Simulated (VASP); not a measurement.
# Hg4O4 (Hg4O4) in VASP: single point with PBE

Aim: the single point of Hg4O4 (Hg4O4) with PBE.

Everything below comes from runs of VASP 6.6.1. Logs are shortened: lines on timing, memory, paths and dates and some standing lists are left out, and cuts for length are marked.

### 1 The cell of the first run

The cell holds a molecule in a box, 8 atoms: a = 11.390 Å, b = 11.390 Å, c = 11.390 Å, α = 90.00°, β = 90.00°, γ = 90.00°.

### 2 Single point, PBE

The input, INCAR:

```
SYSTEM = HgO
PREC     = Accurate       ! precision mode
ENCUT    = 520            ! plane-wave cutoff, eV
EDIFF    = 1E-7           ! SCF threshold, eV
ISMEAR   = 0              ! smearing method
SIGMA    = 0.01           ! smearing width, eV
LREAL    = .FALSE.        ! projectors in reciprocal space
LASPH    = .TRUE.         ! aspherical terms in the spheres
NELM     = 60             ! most SCF steps
ALGO     = Normal         ! electronic algorithm
ISIF     = 2              ! what is computed and relaxed
LWAVE    = .FALSE.        ! write WAVECAR
LCHARG   = .FALSE.        ! write CHGCAR
GGA      = PE             ! functional
NBANDS   = 46             ! bands
```

The input, KPOINTS:

```
Automatic mesh
0
G
  1 1 1
  0 0 0
```

The input, POSCAR:

```
HgO
1.0
   11.3900000000      0.0000000000      0.0000000000
    0.0000000000     11.3900000000      0.0000000000
    0.0000000000      0.0000000000     11.3900000000
Hg O
4 4
Direct
    0.5974600500      0.5974600500      0.5974600500
    0.5974600500      0.4023143100      0.4023143100
    0.4023143100      0.5974600500      0.4023143100
    0.4023143100      0.4023143100      0.5974600500
    0.6046909600      0.6046909600      0.3950834100
    0.6046909600      0.3950834100      0.6046909600
    0.3950834100      0.6046909600      0.6046909600
    0.3950834100      0.3950834100      0.3950834100
```

Potentials or basis: VASP PAW PBE potentials, release 64 (Hg, O).

Started as:

```bash
cat potpaw_PBE.64/Hg/POTCAR potpaw_PBE.64/O/POTCAR > POTCAR
mpirun -np 1 vasp_gam > vasp.out
```

OUTCAR:

```text
SYSTEM = HgO
   PREC = Accurate
   ENCUT = 520
   EDIFF = 1E-7
   ISMEAR = 0
   LREAL = .FALSE.
   LASPH = .TRUE.
   NELM = 60
   ISIF = 2
   GGA = PE

 ion  position               nearest neighbor table
   1  0.597  0.597  0.597-   5 2.31   6 2.31   7 2.31   2 3.14   3 3.14   4 3.14
   2  0.597  0.402  0.402-   8 2.31   6 2.31   5 2.31   1 3.14   3 3.14   4 3.14
   3  0.402  0.597  0.402-   8 2.31   7 2.31   5 2.31   1 3.14   2 3.14   4 3.14
   4  0.402  0.402  0.597-   8 2.31   7 2.31   6 2.31   1 3.14   2 3.14   3 3.14
   5  0.605  0.605  0.395-   1 2.31   2 2.31   3 2.31
   6  0.605  0.395  0.605-   1 2.31   2 2.31   4 2.31
   7  0.395  0.605  0.605-   1 2.31   3 2.31   4 2.31
   8  0.395  0.395  0.395-   2 2.31   3 2.31   4 2.31

  LATTYP: Found a simple cubic cell.
 ALAT       =    11.3900000000

  Lattice vectors:

 A1 = (  11.3900000000,   0.0000000000,   0.0000000000)
 A2 = (   0.0000000000,  11.3900000000,   0.0000000000)
 A3 = (   0.0000000000,   0.0000000000,  11.3900000000)

Analysis of symmetry for initial positions (statically):
=====================================================================
 Subroutine PRICEL returns:
 Original cell was already a primitive cell.

 Routine SETGRP: Setting up the symmetry group for a
 simple cubic supercell.

 Subroutine GETGRP returns: Found 24 space group operations
 (whereof  6 operations were pure point group operations)
 out of a pool of 48 trial point group operations.

The static configuration has the point symmetry C_3v.
 The point group associated with its full space group is T_d .

Analysis of symmetry for dynamics (positions and initial velocities):
=====================================================================
 Subroutine PRICEL returns:
 Original cell was already a primitive cell.

 Routine SETGRP: Setting up the symmetry group for a
 simple cubic supercell.

 Subroutine GETGRP returns: Found 24 space group operations
 (whereof  6 operations were pure point group operations)
 out of a pool of 48 trial point group operations.

The dynamic configuration has the point symmetry C_3v.
 The point group associated with its full space group is T_d .

 Subroutine INISYM returns: Found 24 space group operations
 (whereof  6 operations are pure point group operations),
 and found     1 'primitive' translations

----------------------------------------------------------------------------------------

                                     Primitive cell

  volume of cell :    1477.6486

  direct lattice vectors                    reciprocal lattice vectors
    11.390000000  0.000000000  0.000000000     0.087796313  0.000000000  0.000000000
     0.000000000 11.390000000  0.000000000     0.000000000  0.087796313  0.000000000
     0.000000000  0.000000000 11.390000000     0.000000000  0.000000000  0.087796313

  length of vectors
    11.390000000 11.390000000 11.390000000     0.087796313  0.087796313  0.087796313

  position of ions in fractional coordinates (direct lattice)
     0.597460050  0.597460050  0.597460050
     0.597460050  0.402314310  0.402314310
     0.402314310  0.597460050  0.402314310
     0.402314310  0.402314310  0.597460050
     0.604690960  0.604690960  0.395083410
     0.604690960  0.395083410  0.604690960
     0.395083410  0.604690960  0.604690960
     0.395083410  0.395083410  0.395083410

  ion indices of the primitive-cell ions
   primitive index   ion index
                 1           1
                 2           2
                 3           3
                 4           4
                 5           5
                 6           6
                 7           7
                 8           8

----------------------------------------------------------------------------------------

 KPOINTS: Automatic mesh

Automatic generation of k-mesh.
 Grid dimensions read from file:
 generate k-points for:    1    1    1

 Generating k-lattice:

  Cartesian coordinates                     Fractional coordinates (reciprocal lattice)
     0.087796313  0.000000000  0.000000000     1.000000000  0.000000000  0.000000000
     0.000000000  0.087796313  0.000000000     0.000000000  1.000000000  0.000000000
     0.000000000  0.000000000  0.087796313     0.000000000  0.000000000  1.000000000

  Length of vectors
     0.087796313  0.087796313  0.087796313

  Shift w.r.t. Gamma in fractional coordinates (k-lattice)
     0.000000000  0.000000000  0.000000000

 Subroutine IBZKPT returns following result:
 ===========================================

 Found      1 irreducible k-points:

 Following reciprocal coordinates:
            Coordinates               Weight
  0.000000  0.000000  0.000000      1.000000
   k-points           NKPTS =      1   k-points in BZ     NKDIM =      1   number of bands    NBANDS=     46
   number of dos      NEDOS =    301   number of ions     NIONS =      8
   total plane-waves  NPLWV = 729000
   dimension x,y,z NGX =    90 NGY =   90 NGZ =   90
   dimension x,y,z NGXF=   180 NGYF=  180 NGZF=  180
   ions per type =               4   4
   NGX,Y,Z   is equivalent  to a cutoff of  13.14, 13.14, 13.14 a.u.
   NGXF,Y,Z  is equivalent  to a cutoff of  26.27, 26.27, 26.27 a.u.
 SYSTEM =  HgO
   PREC   = accura    normal or accurate (medium, high low for compatibility)
   ISTART =      0    job   : 0-new  1-cont  2-samecut
   ICHARG =      2    charge: 1-file 2-atom 10-const
   ISPIN  =      1    spin polarized calculation?
   LNONCOLLINEAR =      F non collinear calculations
   LSORBIT =      F    spin-orbit coupling
   LASPH  =      T    aspherical Exc in radial PAW
   ENCUT  =  520.0 eV  38.22 Ry    6.18 a.u.  21.18 21.18 21.18*2*pi/ulx,y,z
   NELM   =     60;   NELMIN=  2; NELMDL= -5     # of ELM steps
   EDIFF  = 0.1E-06   stopping-criterion for ELM
   LREAL  =      F    real-space projection
   EDIFFG = 0.1E-05   stopping-criterion for IOM
   NSW    =      0    number of steps for IOM
   IBRION =     -1    ionic relax: 0-MD 1-quasi-New 2-CG
   NFREE  =      0    steps in history (QN), initial steepest desc. (CG)
   ISIF   =      2    stress and relaxation
   ISYM   =      2    0-nonsym 1-usesym 2-fastsym
   POTIM  = 0.5000    time-step for ionic-motion
   TEBEG  =    0.0;   TEEND  =   0.0 temperature during run
   PSTRESS=    0.0 pullay stress
   NELECT =      72.0000    total number of electrons
   NUPDOWN=      -1.0000    fix difference up-down
   EMIN   =  10.00;   EMAX   =-10.00  energy-range for DOS
   EFERMI =   0.00;   METHOD = LEGACY
   ISMEAR =     0;   SIGMA  =   0.01  broadening in eV -4-tet -1-fermi 0-gaus
   EFERMI_NEDOS =   21; number of points for ismear=-14 and -15
   IALGO  =     38    algorithm
   IMIX   =      4    mixing-type and parameters
     AMIX     =   0.40;   BMIX     =  1.00
     AMIX_MAG =   1.60;   BMIX_MAG =  1.00
  volume/ion in A,a.u.               =     184.71      1246.46
  Fermi-wavevector in a.u.,A,eV,Ry     =   0.597946  1.129954  4.864619  0.357539
  Thomas-Fermi vector in A             =   1.648864
   LORBIT       =      0    0 simple, 1 ext, 2 COOP (PROOUT), +10 PAW based schemes
   GGA     = PE    functional components
   LHFCALC =     F    Hartree Fock is set to
   AEXX    =    0.0000 exact exchange contribution
   IVDW    =     0    specifies the selected vdW correction
   LEPSILON=     F    determine dielectric tensor
   LRPA    =     F    only Hartree local field effects (RPA)
 non-spin polarized calculation
 Gauss-broadening in eV      SIGMA  =   0.01
  energy-cutoff  :      520.00
  volume of cell :     1477.65
 maximum number of plane-waves:     19804
 NGX is ok and might be reduce to    90
   NGX = 43   NGY = 43   NGZ = 43

 number of electron      72.0000003 magnetization

 Free energy of the ion-electron system (eV)
  ---------------------------------------------------
  ext. energy  EPLUGINS =         0.00000000
  ---------------------------------------------------
  free energy    TOTEN  =       -15.96495464 eV

  energy without entropy =      -15.96495464  energy(sigma->0) =      -15.96495464

 E-fermi :  -5.2100     XC(G=0):  -1.7460

 val. band max:       -5.3100616064   @ k =   0.0000   0.0000   0.0000
 cond. band min:      -4.6799793260   @ k =   0.0000   0.0000   0.0000
 fundamental gap:      0.6300822804
 Fermi energy:        -5.2100138653

 k-point     1 :       0.0000    0.0000    0.0000
  band No.  band energies     occupation
      1     -21.3567      2.00000
      2     -21.1451      2.00000
      3     -21.1451      2.00000
      4     -21.1451      2.00000
      5     -11.4388      2.00000
      6     -10.8953      2.00000
[... 38 lines left out ...]
     45       0.5942      0.00000
     46       0.5942      0.00000

------------------------ aborting loop because EDIFF is reached ----------------------------------------

  FORCE on cell =-STRESS in cart. coord.  units (eV):
  Direction    XX          YY          ZZ          XY          YZ          ZX
  --------------------------------------------------------------------------------------
  -------------------------------------------------------------------------------------
  Total        0.1793343      0.1793343      0.1793343     -0.0000000      0.0000000     -0.0000000
  in kB        0.1944477      0.1944477      0.1944477     -0.0000000      0.0000000     -0.0000000
  external PRESSURE =       0.1944477 kB  Pullay stress =       0.0000000 kB

 VOLUME and BASIS-vectors are now :
 -----------------------------------------------------------------------------
  energy-cutoff  :      520.00
  volume of cell :     1477.65
      direct lattice vectors                 reciprocal lattice vectors
    11.390000000  0.000000000  0.000000000     0.087796313  0.000000000  0.000000000
     0.000000000 11.390000000  0.000000000     0.000000000  0.087796313  0.000000000
     0.000000000  0.000000000 11.390000000     0.000000000  0.000000000  0.087796313

 POSITION                                       TOTAL-FORCE (eV/Angst)
 -----------------------------------------------------------------------------------
      6.80507      6.80507      6.80507        -0.046426     -0.046426     -0.046426
      6.80507      4.58236      4.58236        -0.046426      0.046426      0.046426
      4.58236      6.80507      4.58236         0.046426     -0.046426      0.046426
      4.58236      4.58236      6.80507         0.046426      0.046426     -0.046426
      6.88743      6.88743      4.50000         0.119297      0.119297     -0.119297
      6.88743      4.50000      6.88743         0.119297     -0.119297      0.119297
      4.50000      6.88743      6.88743        -0.119297      0.119297      0.119297
      4.50000      4.50000      4.50000        -0.119297     -0.119297     -0.119297
 -----------------------------------------------------------------------------------
    total drift:                               -0.000312     -0.000312     -0.000312

  FREE ENERGIE OF THE ION-ELECTRON SYSTEM (eV)
  ---------------------------------------------------
  free  energy   TOTEN  =       -15.9649546373 eV

  energy  without entropy=      -15.9649546373  energy(sigma->0) =      -15.96495464
```

Wall time 3.7 min (1 thread of Intel Xeon Platinum 8259CL at 2.50GHz (Skylake/Cascade Lake), shared host); peak memory 1.2 GiB.

Results:

```yaml
Free_energy: -15.9650 eV
Largest_force: 0.207 eV/Å
Gap_between_the_frontier_levels: 0.63 eV
```

Forces in eV/Å, atoms in the order of the input:
```
Hg  -0.046 -0.046 -0.046
Hg  -0.046  0.046  0.046
Hg   0.046 -0.046  0.046
Hg   0.046  0.046 -0.046
O    0.119  0.119 -0.119
O    0.119 -0.119  0.119
O   -0.119  0.119  0.119
O   -0.119 -0.119 -0.119
```

Caveat: spin-orbit coupling is left out, which moves the levels of the heavy elements.
